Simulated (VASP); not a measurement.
# BiSb4 (R-3m) in VASP: a series of runs

BiSb4 is run at these levels: PBE; tasks: single point, relaxation of cell and atoms.

Everything below comes from runs of VASP 6.6.1. Logs are shortened: lines on timing, memory, paths and dates and some standing lists are left out, and cuts for length are marked.

## 1. The cell of the first run

The structure is trigonal, space group R-3m (No. 166). Conventional cell: a = 5.342 Å, b = 5.342 Å, c = 22.663 Å, α = 90.00°, β = 90.00°, γ = 120.00°. Sb (site symmetry 3m) has 4 Sb at 2.91 to 3.49 Å and 3 Bi at 3.19 Å within 3.8 Å. Within 3.9 Å of Sb (site symmetry 3m) lie 4 Sb at 2.91 to 3.09 Å and 1 Bi at 3.83 Å. Within 4.2 Å of Bi (site symmetry -3m) lie 8 Sb at 3.19 to 3.83 Å.

The cell was generated, and may not be a known phase.

## 2. Single point, PBE

Input file INCAR:

```
SYSTEM = BiSb4
PREC = Accurate
ENCUT = 520
EDIFF = 1E-6
ISMEAR = 0
SIGMA = 0.2
LREAL = .FALSE.
LASPH = .TRUE.
NELM = 60
ALGO = Normal
ISIF = 2
LWAVE = .FALSE.
LCHARG = .TRUE.
GGA = PE
LELF = .TRUE.
LVHAR = .TRUE.
NBANDS = 26
```

Input file KPOINTS:

```
Automatic mesh
0
G
  4 4 4
  0 0 0
```

Input file POSCAR:

```
BiSb4
1.0
    2.6710453640      1.5421287599      7.5544668888
   -2.6710453640      1.5421287599      7.5544668888
    0.0000000000     -3.0842575198      7.5544668888
Sb Bi
4 1
Direct
    0.2025250672      0.2025250672      0.2025250672
    0.7974749328      0.7974749328      0.7974749328
    0.6690078571      0.6690078571      0.6690078571
    0.3309921429      0.3309921429      0.3309921429
    0.5000000000      0.5000000000      0.5000000000
```

Potentials or basis: VASP PAW PBE potentials, release 64 (Sb, Bi_d).

The run is started by

```
$ cat potpaw_PBE.64/Sb/POTCAR potpaw_PBE.64/Bi_d/POTCAR > POTCAR
$ mpirun -np 1 vasp_std > vasp.out
```

OUTCAR:

```text
SYSTEM = BiSb4
   PREC = Accurate
   ENCUT = 520
   EDIFF = 1E-6
   ISMEAR = 0
   LREAL = .FALSE.
   LASPH = .TRUE.
   NELM = 60
   ISIF = 2
   GGA = PE

 ion  position               nearest neighbor table
   1  0.203  0.203  0.203-   4 2.91   5 3.19   5 3.19   5 3.19   2 3.49   2 3.49   2 3.49
   2  0.797  0.797  0.797-   3 2.91   5 3.19   5 3.19   5 3.19   1 3.49   1 3.49   1 3.49
   3  0.669  0.669  0.669-   2 2.91   4 3.09   4 3.09   4 3.09   5 3.83
   4  0.331  0.331  0.331-   1 2.91   3 3.09   3 3.09   3 3.09   5 3.83
   5  0.500  0.500  0.500-   1 3.19   2 3.19   1 3.19   1 3.19   2 3.19   2 3.19   4 3.83   3 3.83

  LATTYP: Found a trigonal (rhomboedric) cell.
 ALAT       =     8.1598170582
 COS(alpha) =     0.7856953081

  Lattice vectors:

 A1 = (   2.6710453640,   1.5421287599,   7.5544668888)
 A2 = (  -2.6710453640,   1.5421287599,   7.5544668888)
 A3 = (   0.0000000000,  -3.0842575198,   7.5544668888)

Analysis of symmetry for initial positions (statically):
=====================================================================
 Subroutine PRICEL returns:
 Original cell was already a primitive cell.

 Routine SETGRP: Setting up the symmetry group for a
 trigonal (rhombohedral) supercell.

 Subroutine GETGRP returns: Found 12 space group operations
 (whereof 12 operations were pure point group operations)
 out of a pool of 12 trial point group operations.

The static configuration has the point symmetry D_3d.

Analysis of symmetry for dynamics (positions and initial velocities):
=====================================================================
 Subroutine PRICEL returns:
 Original cell was already a primitive cell.

 Routine SETGRP: Setting up the symmetry group for a
 trigonal (rhombohedral) supercell.

 Subroutine GETGRP returns: Found 12 space group operations
 (whereof 12 operations were pure point group operations)
 out of a pool of 12 trial point group operations.

The dynamic configuration has the point symmetry D_3d.

 Subroutine INISYM returns: Found 12 space group operations
 (whereof 12 operations are pure point group operations),
 and found     1 'primitive' translations

----------------------------------------------------------------------------------------

                                     Primitive cell

  volume of cell :     186.7054

  direct lattice vectors                    reciprocal lattice vectors
     2.671045364  1.542128760  7.554466889     0.187192628  0.108075714  0.044124005
    -2.671045364  1.542128760  7.554466889    -0.187192628  0.108075714  0.044124005
     0.000000000 -3.084257520  7.554466889     0.000000000 -0.216151428  0.044124005

  length of vectors
     8.159817058  8.159817058  8.159817058     0.220609083  0.220609083  0.220609083

  position of ions in fractional coordinates (direct lattice)
     0.202525067  0.202525067  0.202525067
     0.797474933  0.797474933  0.797474933
     0.669007857  0.669007857  0.669007857
     0.330992143  0.330992143  0.330992143
     0.500000000  0.500000000  0.500000000

  ion indices of the primitive-cell ions
   primitive index   ion index
                 1           1
                 2           2
                 3           3
                 4           4
                 5           5

----------------------------------------------------------------------------------------

 KPOINTS: Automatic mesh

Automatic generation of k-mesh.
 Grid dimensions read from file:
 generate k-points for:    4    4    4

 Generating k-lattice:

  Cartesian coordinates                     Fractional coordinates (reciprocal lattice)
     0.046798157  0.027018928  0.011031001     0.250000000 -0.000000000  0.000000000
    -0.046798157  0.027018928  0.011031001    -0.000000000  0.250000000  0.000000000
     0.000000000 -0.054037857  0.011031001     0.000000000  0.000000000  0.250000000

  Length of vectors
     0.055152271  0.055152271  0.055152271

  Shift w.r.t. Gamma in fractional coordinates (k-lattice)
     0.000000000  0.000000000  0.000000000

 Subroutine IBZKPT returns following result:
 ===========================================

 Found     13 irreducible k-points:

 Following reciprocal coordinates:
            Coordinates               Weight
  0.000000  0.000000  0.000000      1.000000
  0.250000  0.000000  0.000000      6.000000
  0.500000  0.000000  0.000000      3.000000
  0.250000  0.250000  0.000000      6.000000
  0.500000  0.250000  0.000000     12.000000
 -0.250000  0.250000  0.000000      6.000000
  0.500000  0.500000  0.000000      3.000000
  0.250000  0.250000  0.250000      2.000000
  0.500000  0.250000  0.250000      6.000000
 -0.250000  0.250000  0.250000      6.000000
  0.500000  0.500000  0.250000      6.000000
 -0.250000  0.500000  0.250000      6.000000
  0.500000  0.500000  0.500000      1.000000
   k-points           NKPTS =     13   k-points in BZ     NKDIM =     13   number of bands    NBANDS=     26
   number of dos      NEDOS =    301   number of ions     NIONS =      5
   total plane-waves  NPLWV = 262144
   dimension x,y,z NGX =    64 NGY =   64 NGZ =   64
   dimension x,y,z NGXF=   128 NGYF=  128 NGZF=  128
   ions per type =               4   1
   NGX,Y,Z   is equivalent  to a cutoff of  13.04, 13.04, 13.04 a.u.
   NGXF,Y,Z  is equivalent  to a cutoff of  26.08, 26.08, 26.08 a.u.
 SYSTEM =  BiSb4
   PREC   = accura    normal or accurate (medium, high low for compatibility)
   ISTART =      0    job   : 0-new  1-cont  2-samecut
   ICHARG =      2    charge: 1-file 2-atom 10-const
   ISPIN  =      1    spin polarized calculation?
   LNONCOLLINEAR =      F non collinear calculations
   LSORBIT =      F    spin-orbit coupling
   LASPH  =      T    aspherical Exc in radial PAW
   ENCUT  =  520.0 eV  38.22 Ry    6.18 a.u.  15.17 15.17 15.17*2*pi/ulx,y,z
   NELM   =     60;   NELMIN=  2; NELMDL= -5     # of ELM steps
   EDIFF  = 0.1E-05   stopping-criterion for ELM
   LREAL  =      F    real-space projection
   EDIFFG = 0.1E-04   stopping-criterion for IOM
   NSW    =      0    number of steps for IOM
   IBRION =     -1    ionic relax: 0-MD 1-quasi-New 2-CG
   NFREE  =      0    steps in history (QN), initial steepest desc. (CG)
   ISIF   =      2    stress and relaxation
   ISYM   =      2    0-nonsym 1-usesym 2-fastsym
[... 37 lines left out ...]
  free energy    TOTEN  =       -19.42928361 eV

  energy without entropy =      -19.39203932  energy(sigma->0) =      -19.41066146

 E-fermi :   5.0690     XC(G=0):  -8.5629

 val. band max:        5.0222203041   @ k =  -0.2500   0.5000   0.2500
 cond. band min:       5.2104277259   @ k =   0.5000   0.2500   0.0000
 fundamental gap:      0.1882074218
 Fermi energy:         5.0690453712

 k-point     1 :       0.0000    0.0000    0.0000
  band No.  band energies     occupation
      1     -17.6737      2.00000
      2     -17.6737      2.00000
      3     -17.6125      2.00000
      4     -17.6125      2.00000
      5     -17.6052      2.00000
      6      -7.1867      2.00000
[... 18 lines left out ...]
     25       8.4852      0.00000
     26       9.5409      0.00000

 k-point     2 :       0.2500    0.0000    0.0000
  band No.  band energies     occupation
      1     -17.6744      2.00000
      2     -17.6724      2.00000
      3     -17.6129      2.00000
      4     -17.6126      2.00000
      5     -17.6040      2.00000
      6      -6.8147      2.00000
[... 18 lines left out ...]
     25       8.4625      0.00000
     26      10.4739      0.00000

 k-point     3 :       0.5000    0.0000    0.0000
  band No.  band energies     occupation
      1     -17.6751      2.00000
      2     -17.6711      2.00000
      3     -17.6134      2.00000
      4     -17.6128      2.00000
      5     -17.6028      2.00000
      6      -6.1082      2.00000
[... 18 lines left out ...]
     25       8.9283      0.00000
     26       9.4168      0.00000

 k-point     4 :       0.2500    0.2500    0.0000
  band No.  band energies     occupation
      1     -17.6744      2.00000
      2     -17.6724      2.00000
      3     -17.6129      2.00000
      4     -17.6126      2.00000
      5     -17.6040      2.00000
      6      -6.7882      2.00000
[... 18 lines left out ...]
     25       8.5977      0.00000
     26      10.1990      0.00000

 k-point     5 :       0.5000    0.2500    0.0000
  band No.  band energies     occupation
      1     -17.6741      2.00000
      2     -17.6721      2.00000
      3     -17.6133      2.00000
      4     -17.6129      2.00000
      5     -17.6028      2.00000
      6      -6.1254      2.00000
[... 18 lines left out ...]
     25       9.1916      0.00000
     26       9.8927      0.00000

 k-point     6 :      -0.2500    0.2500    0.0000
  band No.  band energies     occupation
      1     -17.6741      2.00000
      2     -17.6721      2.00000
      3     -17.6132      2.00000
      4     -17.6129      2.00000
      5     -17.6028      2.00000
      6      -6.1866      2.00000
[... 18 lines left out ...]
     25       9.2406      0.00000
     26       9.7201      0.00000

 k-point     7 :       0.5000    0.5000    0.0000
  band No.  band energies     occupation
      1     -17.6751      2.00000
      2     -17.6711      2.00000
      3     -17.6134      2.00000
      4     -17.6128      2.00000
      5     -17.6028      2.00000
      6      -5.9876      2.00000
[... 18 lines left out ...]
     25       8.8340      0.00000
     26      10.4603      0.00000

 k-point     8 :       0.2500    0.2500    0.2500
  band No.  band energies     occupation
      1     -17.6737      2.00000
      2     -17.6737      2.00000
      3     -17.6125      2.00000
      4     -17.6125      2.00000
      5     -17.6052      2.00000
      6      -7.1150      2.00000
[... 18 lines left out ...]
     25       8.7822      0.00000
     26       9.9053      0.00000

 k-point     9 :       0.5000    0.2500    0.2500
  band No.  band energies     occupation
      1     -17.6744      2.00000
      2     -17.6724      2.00000
      3     -17.6129      2.00000
      4     -17.6126      2.00000
      5     -17.6040      2.00000
      6      -6.7102      2.00000
[... 18 lines left out ...]
     25       8.8889      0.00000
     26      10.0976      0.00000

 k-point    10 :      -0.2500    0.2500    0.2500
  band No.  band energies     occupation
      1     -17.6751      2.00000
      2     -17.6711      2.00000
      3     -17.6134      2.00000
      4     -17.6128      2.00000
      5     -17.6028      2.00000
      6      -6.0569      2.00000
[... 18 lines left out ...]
     25       8.7600      0.00000
     26      10.0080      0.00000

 k-point    11 :       0.5000    0.5000    0.2500
  band No.  band energies     occupation
      1     -17.6744      2.00000
      2     -17.6724      2.00000
      3     -17.6129      2.00000
      4     -17.6126      2.00000
      5     -17.6040      2.00000
      6      -6.6731      2.00000
[... 18 lines left out ...]
     25       8.9187      0.00000
     26      10.6542      0.00000

 k-point    12 :      -0.2500    0.5000    0.2500
  band No.  band energies     occupation
      1     -17.6741      2.00000
      2     -17.6721      2.00000
      3     -17.6132      2.00000
      4     -17.6129      2.00000
      5     -17.6028      2.00000
      6      -6.0488      2.00000
[... 18 lines left out ...]
     25       9.1627      0.00000
     26       9.6532      0.00000

 k-point    13 :       0.5000    0.5000    0.5000
  band No.  band energies     occupation
      1     -17.6737      2.00000
      2     -17.6737      2.00000
      3     -17.6124      2.00000
      4     -17.6124      2.00000
      5     -17.6052      2.00000
      6      -7.0246      2.00000
[... 18 lines left out ...]
     25       9.1665      0.00000
     26       9.6981      0.00000

------------------------ aborting loop because EDIFF is reached ----------------------------------------

  FORCE on cell =-STRESS in cart. coord.  units (eV):
  Direction    XX          YY          ZZ          XY          YZ          ZX
  --------------------------------------------------------------------------------------
  -------------------------------------------------------------------------------------
  Total        0.0872064      0.0872064      0.6887866      0.0000000     -0.0000000      0.0000000
  in kB        0.7483456      0.7483456      5.9106917      0.0000000     -0.0000000      0.0000000
  external PRESSURE =       2.4691276 kB  Pullay stress =       0.0000000 kB

 VOLUME and BASIS-vectors are now :
 -----------------------------------------------------------------------------
  energy-cutoff  :      520.00
  volume of cell :      186.71
      direct lattice vectors                 reciprocal lattice vectors
     2.671045364  1.542128760  7.554466889     0.187192628  0.108075714  0.044124005
    -2.671045364  1.542128760  7.554466889    -0.187192628  0.108075714  0.044124005
     0.000000000 -3.084257520  7.554466889     0.000000000 -0.216151428  0.044124005

 POSITION                                       TOTAL-FORCE (eV/Angst)
 -----------------------------------------------------------------------------------
      0.00000      0.00000      4.58991         0.000000     -0.000000      0.021018
      0.00000      0.00000     18.07349         0.000000      0.000000     -0.021018
      0.00000      0.00000     15.16199         0.000000     -0.000000      0.001034
      0.00000      0.00000      7.50141         0.000000     -0.000000     -0.001034
      0.00000      0.00000     11.33170         0.000000     -0.000000      0.000000
 -----------------------------------------------------------------------------------
    total drift:                               -0.000000     -0.000000     -0.000000

  FREE ENERGIE OF THE ION-ELECTRON SYSTEM (eV)
  ---------------------------------------------------
  free  energy   TOTEN  =       -19.4292836086 eV

  energy  without entropy=      -19.3920393160  energy(sigma->0) =      -19.41066146
```

Run time: 4.2 min. Hardware: 1 thread of Oxide Virtual Turin-like, shared host; peak memory 0.52 GiB.

Results:

```
Free energy            : -19.4293 eV
Pressure               : 0.2 GPa
Largest force          : 0.021 eV/Å
Band gap on the k mesh : zero (an odd number of electrons rules out a gap without spin polarisation)
```

Forces on the atoms (eV/Å):
```
Sb   0.000  0.000  0.021
Sb   0.000  0.000 -0.021
Sb   0.000  0.000  0.001
Sb   0.000  0.000 -0.001
Bi   0.000  0.000  0.000
```

Levels at points of the mesh, in eV from the Fermi level:
```
           k point  band 15  band 16  band 17  band 18  band 19  band 20  band 21  band 22
(0.00, 0.00, 0.00)    -2.60    -1.56    -1.56    -1.41     0.53     0.63     0.63     2.08
(0.50, 0.00, 0.00)    -1.64    -0.46     0.40     0.56     0.96     1.77     2.50     2.54
(0.50, 0.50, 0.00)    -2.38    -1.91    -0.09     0.27     1.30     2.09     2.41     3.08
(0.50, 0.50, 0.50)    -2.02    -2.01    -2.01    -1.40    -0.89     1.02     1.02     2.38
```

Caveat: spin-orbit coupling is left out, which moves the levels of the heavy elements; an odd number of electrons without spin polarisation forces a metal; a magnetic or distorted state may lie lower.

## 3. Relaxation of cell and atoms, PBE

This run uses another cell than the first one, of 29.53 Å³/atom.

Input file INCAR:

```
SYSTEM = BiSb4
ALGO     = Normal         ! electronic algorithm
EDIFF    = 1E-6           ! SCF threshold, eV
EDIFFG   = -0.08          ! ionic threshold
ENCUT    = 600            ! plane-wave cutoff, eV
GGA      = PE             ! functional
IBRION   = 2              ! ionic algorithm
ISIF     = 3              ! what is computed and relaxed
ISMEAR   = 0              ! smearing method
LASPH    = .True.         ! aspherical terms in the spheres
LCHARG   = .False.        ! write CHGCAR
LREAL    = .False.        ! projectors in reciprocal space
LWAVE    = .False.        ! write WAVECAR
NELM     = 100            ! most SCF steps
NSW      = 36             ! ionic steps
PREC     = Accurate       ! precision mode
SIGMA    = 0.2            ! smearing width, eV
```

Input file KPOINTS:

```
k-points
0
Gamma
  4 4 4
  0 0 0
```

Input file POSCAR:

```
BiSb4
1.0
    2.5479886600      1.4710819400      6.5655221200
   -2.5479886600      1.4710819400      6.5655221200
    0.0000000000     -2.9421638800      6.5655221200
Sb Bi
4 1
Direct
    0.1992198500      0.1992198500      0.1992198500
    0.8007801500      0.8007801500      0.8007801500
    0.6531836500      0.6531836500      0.6531836500
    0.3468163500      0.3468163500      0.3468163500
    0.5000000000      0.5000000000      0.5000000000
```

Potentials or basis: VASP PAW PBE potentials, release 64 (Sb, Bi_d).

The run is started by

```
$ cat potpaw_PBE.64/Sb/POTCAR potpaw_PBE.64/Bi_d/POTCAR > POTCAR
$ mpirun -np 1 vasp_std > vasp.out
```

Run time: 28 min. Hardware: 1 thread of Oxide Virtual Turin-like, shared host; peak memory 0.51 GiB.

It converged, with:

```yaml
Free_energy: -19.4297 eV
Relaxed_volume: 37.51 Å³/atom
Relaxed_cell: a = 8.209 Å, b = 8.209 Å, c = 8.209 Å, α = 37.92°, β = 37.92°, γ = 37.92°
Space_group_after_relaxing_to_0.1_Å: R-3m (No. 166)
Energy_gained_by_relaxing: 260.8 meV/atom
Ionic_steps: 16
Pressure_after_relaxing: 0.1 GPa
Largest_force_after_relaxing: 0.065 eV/Å
Band_gap_on_the_k_mesh: zero (an odd number of electrons rules out a gap without spin polarisation)
```

Forces in eV/Å, atoms in the order of the input:
```
Sb   0.000  0.000  0.062
Sb   0.000  0.000 -0.062
Sb   0.000  0.000  0.065
Sb   0.000  0.000 -0.065
Bi   0.000  0.000  0.000
```

Stress tensor (GPa, compression positive):
```
0.07 0.00 0.00
0.00 0.07 0.00
0.00 0.00 0.18
```

Step by step:
```tsv
step	energy change (eV)	largest force (eV/Å)	pressure (GPa)	volume (Å³)
1	0.0000	0.6202	12.25	147.66
2	-0.7541	0.8182	-3.84	201.36
3	-1.0369	0.7773	-0.12	179.38
4	-1.0904	0.6474	-0.07	179.60
5	-1.1953	0.3832	0.26	180.21
6	-1.2421	0.2955	1.52	181.20
7	-1.2704	0.2196	0.45	186.74
8	-1.2715	0.2006	0.20	188.21
9	-1.2762	0.2125	0.11	188.52
10	-1.2858	0.2454	-0.16	189.44
11	-1.2856	0.2981	-0.68	191.29
12	-1.2889	0.2733	-0.42	190.37
13	-1.2922	0.2490	-0.37	190.03
14	-1.2997	0.1744	-0.18	189.03
15	-1.3034	0.0578	0.21	187.04
16	-1.3039	0.0647	0.11	187.54
```

Final structure:
```
CELL_PARAMETERS angstrom
2.66728 1.53995 7.60951
-2.66728 1.53995 7.60951
0.00000 -3.07991 7.60951
ATOMIC_POSITIONS crystal
Sb 0.20315 0.20315 0.20315
Sb 0.79685 0.79685 0.79685
Sb 0.66874 0.66874 0.66874
Sb 0.33126 0.33126 0.33126
Bi 0.50000 0.50000 0.50000
```

Levels at points of the mesh, in eV from the Fermi level:
```csv
k point,band 16,band 17,band 18,band 19,band 20,band 21
"(0.00, 0.00, 0.00)",-1.52,-1.52,-1.38,0.48,0.66,0.66
"(0.50, 0.00, 0.00)",-0.50,0.41,0.55,0.93,1.76,2.52
"(0.50, 0.50, 0.00)",-1.88,-0.11,0.27,1.33,2.14,2.46
"(0.50, 0.50, 0.50)",-1.96,-1.96,-1.35,-0.85,1.04,1.04
```

Caveat: the k points lie up to 0.35 Å⁻¹ apart in the final cell, too coarse for converged energies and pressures of a metal; the volume moved by over 15 % at a fixed basis, so the end points are rough; spin-orbit coupling is left out, which moves the levels of the heavy elements; an odd number of electrons without spin polarisation forces a metal; a magnetic or distorted state may lie lower; the relaxation stopped at a loose force limit of 0.08 eV/Å, so its end isn't a converged minimum.

The gap in the log of VASP goes by the Fermi energy; the results here count the filled bands.